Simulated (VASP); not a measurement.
# NbSbO (P4/nmm) in VASP: a series of runs, part 2 of 2

VASP 6.6.1. The steps go on from the part before.

### Step 5. Single point, PBE

Contents of INCAR:

```
SYSTEM = NbSbO
ALGO     = Normal         ! electronic algorithm
EDIFF    = 1E-6           ! SCF threshold, eV
ENCUT    = 520            ! plane-wave cutoff, eV
GGA      = PE             ! functional
ISIF     = 2              ! what is computed and relaxed
ISMEAR   = 0              ! smearing method
LASPH    = .TRUE.         ! aspherical terms in the spheres
LCHARG   = .FALSE.        ! write CHGCAR
LREAL    = .FALSE.        ! projectors in reciprocal space
LWAVE    = .FALSE.        ! write WAVECAR
NBANDS   = 33             ! bands
NELM     = 60             ! most SCF steps
PREC     = Accurate       ! precision mode
SIGMA    = 0.1            ! smearing width, eV
```

Contents of KPOINTS:

```
k-points
0
G
  10 10 6
  0 0 0
```

Contents of POSCAR:

```
NbSbO
1.0
    4.1263036519      0.0000000000      0.0000000000
    0.0000000000      4.1263036519      0.0000000000
    0.0000000000      0.0000000000      6.5745378717
Nb Sb O
2 2 2
Direct
    0.0000000000      0.0000000000      0.0000000000
    0.5000000000      0.5000000000      0.0000000000
    0.0000000000      0.5000000000      0.6459142119
    0.5000000000      0.0000000000      0.3540857881
    0.0000000000      0.5000000000      0.0778645468
    0.5000000000      0.0000000000      0.9221354532
```

Potentials or basis: VASP PAW PBE potentials, release 64 (Nb_sv, Sb, O).

Launch:

```
$ cat potpaw_PBE.64/Nb_sv/POTCAR potpaw_PBE.64/Sb/POTCAR potpaw_PBE.64/O/POTCAR > POTCAR
$ mpirun -np 1 vasp_std > vasp.out
```

OUTCAR:

```text
SYSTEM = NbSbO
   EDIFF = 1E-6
   ENCUT = 520
   GGA = PE
   ISIF = 2
   ISMEAR = 0
   LASPH = .TRUE.
   LREAL = .FALSE.
   NELM = 60
   PREC = Accurate

 ion  position               nearest neighbor table
   1  0.000  0.000  0.000-   5 2.13   6 2.13   5 2.13   6 2.13   2 2.92   2 2.92   2 2.92   2 2.92
                             3 3.11   4 3.11   3 3.11   4 3.11
   2  0.500  0.500  0.000-   5 2.13   6 2.13   6 2.13   5 2.13   1 2.92   1 2.92   1 2.92   1 2.92
                             3 3.11   3 3.11   4 3.11   4 3.11
   3  0.000  0.500  0.646-   5 2.84   2 3.11   1 3.11   1 3.11   2 3.11   4 3.49   4 3.49   4 3.49
                             4 3.49
   4  0.500  0.000  0.354-   6 2.84   2 3.11   1 3.11   2 3.11   1 3.11   3 3.49   3 3.49   3 3.49
                             3 3.49
   5  0.000  0.500  0.078-   1 2.13   2 2.13   1 2.13   2 2.13   3 2.84
   6  0.500  0.000  0.922-   1 2.13   2 2.13   2 2.13   1 2.13   4 2.84

  LATTYP: Found a simple tetragonal cell.
 ALAT       =     4.1263036519
 C/A-ratio  =     1.5933238138

  Lattice vectors:

 A1 = (   4.1263036519,   0.0000000000,   0.0000000000)
 A2 = (   0.0000000000,   4.1263036519,   0.0000000000)
 A3 = (   0.0000000000,   0.0000000000,   6.5745378717)

Analysis of symmetry for initial positions (statically):
=====================================================================
 Subroutine PRICEL returns:
 Original cell was already a primitive cell.

 Routine SETGRP: Setting up the symmetry group for a
 simple tetragonal supercell.

 Subroutine GETGRP returns: Found 16 space group operations
 (whereof  8 operations were pure point group operations)
 out of a pool of 16 trial point group operations.

The static configuration has the point symmetry D_2d.
 The point group associated with its full space group is D_4h.

Analysis of symmetry for dynamics (positions and initial velocities):
[... 140 lines left out ...]
     AMIX_MAG =   1.60;   BMIX_MAG =  1.00
  volume/ion in A,a.u.               =      18.66       125.90
  Fermi-wavevector in a.u.,A,eV,Ry     =   1.234505  2.332875 20.735300  1.524002
  Thomas-Fermi vector in A             =   2.369192
   LORBIT       =      0    0 simple, 1 ext, 2 COOP (PROOUT), +10 PAW based schemes
   GGA     = PE    functional components
   LHFCALC =     F    Hartree Fock is set to
   AEXX    =    0.0000 exact exchange contribution
   IVDW    =     0    specifies the selected vdW correction
   LEPSILON=     F    determine dielectric tensor
   LRPA    =     F    only Hartree local field effects (RPA)
 non-spin polarized calculation
 Gauss-broadening in eV      SIGMA  =   0.10
  energy-cutoff  :      520.00
  volume of cell :      111.94
 maximum number of plane-waves:      3045
 NGX is ok and might be reduce to    32
   NGX = 15   NGY = 15   NGZ = 25

 number of electron      48.0000009 magnetization

 Free energy of the ion-electron system (eV)
  ---------------------------------------------------
  ext. energy  EPLUGINS =         0.00000000
  ---------------------------------------------------
  free energy    TOTEN  =       -44.36482297 eV

  energy without entropy =      -44.35295618  energy(sigma->0) =      -44.35888958

 E-fermi :   8.2539     XC(G=0): -10.7338

 val. band max:        8.2420111299   @ k =   0.5000   0.1000   0.5000
 cond. band min:       8.2649064568   @ k =   0.2000   0.0000   0.5000
 fundamental gap:      0.0228953269
 Fermi energy:         8.2538719937

 k-point     1 :       0.0000    0.0000    0.0000
  band No.  band energies     occupation
      1     -47.9351      2.00000
      2     -47.7514      2.00000
      3     -24.4122      2.00000
      4     -24.4122      2.00000
      5     -23.8966      2.00000
      6     -23.6861      2.00000
[... 853 lines left out ...]
     32      11.7769      0.00000
     33      11.9720      0.00000

 [... further k-points ...]

------------------------ aborting loop because EDIFF is reached ----------------------------------------

  FORCE on cell =-STRESS in cart. coord.  units (eV):
  Direction    XX          YY          ZZ          XY          YZ          ZX
  --------------------------------------------------------------------------------------
  -------------------------------------------------------------------------------------
  Total       -0.1276015     -0.1276015     -0.1169162      0.0000000     -0.0000000      0.0000000
  in kB       -1.8263282     -1.8263282     -1.6733919      0.0000000     -0.0000000      0.0000000
  external PRESSURE =      -1.7753494 kB  Pullay stress =       0.0000000 kB

 VOLUME and BASIS-vectors are now :
 -----------------------------------------------------------------------------
  energy-cutoff  :      520.00
  volume of cell :      111.94
      direct lattice vectors                 reciprocal lattice vectors
     4.126303652  0.000000000  0.000000000     0.242347652  0.000000000  0.000000000
     0.000000000  4.126303652  0.000000000     0.000000000  0.242347652  0.000000000
     0.000000000  0.000000000  6.574537872     0.000000000  0.000000000  0.152101945

 POSITION                                       TOTAL-FORCE (eV/Angst)
 -----------------------------------------------------------------------------------
      0.00000      0.00000      0.00000        -0.000000     -0.000000      0.000000
      2.06315      2.06315      0.00000         0.000000      0.000000      0.000000
      0.00000      2.06315      4.24659        -0.000000     -0.000000     -0.000021
      2.06315      0.00000      2.32795        -0.000000     -0.000000      0.000021
      0.00000      2.06315      0.51192         0.000000      0.000000     -0.023874
      2.06315      0.00000      6.06261        -0.000000     -0.000000      0.023874
 -----------------------------------------------------------------------------------
    total drift:                                0.000000     -0.000000     -0.000000

  FREE ENERGIE OF THE ION-ELECTRON SYSTEM (eV)
  ---------------------------------------------------
  free  energy   TOTEN  =       -44.3648229687 eV

  energy  without entropy=      -44.3529561825  energy(sigma->0) =      -44.35888958
```

stdout:

```text
POSCAR found type information on POSCAR NbSbO
 POSCAR found :  3 types and       6 ions
 scaLAPACK will be used
 LDA part: xc-table for (Slater+PW92), standard interpolation
 POSCAR, INCAR and KPOINTS ok, starting setup
 FFT: planning ... GRIDC
 FFT: planning ... GRID_SOFT
 FFT: planning ... GRID
 WAVECAR not read
 entering main loop
```

Run time: 3 min. Hardware: 1 thread of AMD EPYC 9R45 (Zen 5), shared host; peak memory 0.38 GiB.

What came out:

| Quantity | Value |
| --- | --- |
| Free energy | -44.3648 eV |
| Pressure | -0.2 GPa |
| Largest force | 0.024 eV/Å |
| Band gap on the k mesh | zero (bands 24 and 25 overlap by 0.76 eV) |

Forces on the atoms (eV/Å):
```
Nb   0.000  0.000  0.000
Nb   0.000  0.000  0.000
Sb   0.000  0.000  0.000
Sb   0.000  0.000  0.000
O    0.000  0.000 -0.024
O    0.000  0.000  0.024
```

Levels at points of the mesh, in eV from the Fermi level:
```csv
k point,band 21,band 22,band 23,band 24,band 25,band 26,band 27,band 28
"(0.00, 0.00, 0.00)",-0.87,-0.87,-0.83,-0.83,0.24,1.27,1.82,1.82
"(0.50, 0.00, 0.00)",-1.62,-1.62,-0.87,-0.87,1.10,1.10,1.40,1.40
"(0.50, 0.50, 0.00)",-0.80,-0.80,-0.66,-0.66,1.21,1.21,1.51,1.51
"(0.00, 0.00, 0.50)",-1.53,-0.66,-0.47,0.40,0.45,0.45,1.59,1.59
"(0.50, 0.00, 0.50)",-1.66,-1.66,0.12,0.12,1.07,1.07,1.42,1.42
"(0.50, 0.50, 0.50)",-1.98,-1.98,-1.47,-1.47,1.41,1.41,1.51,1.51
```

Caveat: spin-orbit coupling is left out, which moves the levels of the heavy elements.

### Step 6. The runs side by side

```tsv
task	cell	k mesh	cutoff (eV)	gap on the mesh (eV)	pressure (GPa)	relaxed volume (Å³/atom)	largest force (eV/Å)
single point	a = 4.122, b = 4.122, c = 6.599 Å, 6 atoms, atomic positions A	6 × 6 × 2	520	none	-0.3	-	0.04
relaxation of cell and atoms	relaxed from a = 3.475, b = 3.475, c = 7.964 Å, 6 atoms, atomic positions B	6 × 6 × 2	600	none	-0.1	18.61	0.02
relaxation of cell and atoms	relaxed from a = 4.122, b = 4.122, c = 6.599 Å, 6 atoms, atomic positions A	4 × 4 × 4	600	none	0.0	18.65	0.04
single point	a = 4.126, b = 4.126, c = 6.575 Å, 6 atoms, atomic positions C	10 × 10 × 6	520	none	-0.2	-	0.02
```

Alike in all rows: level PBE; potentials or basis VASP PAW PBE potentials, release 64 (Nb_sv, Sb, O); no spin polarisation; smearing gaussian 0.1 eV.

Caveats: some runs use coarse meshes; spin-orbit coupling is left out, which moves the levels of the heavy elements; the volume moved by over 15 % at a fixed basis, so the end points are rough (at least some runs).

Total energies depend on the potentials used, so only differences within one code and one set of settings carry meaning.
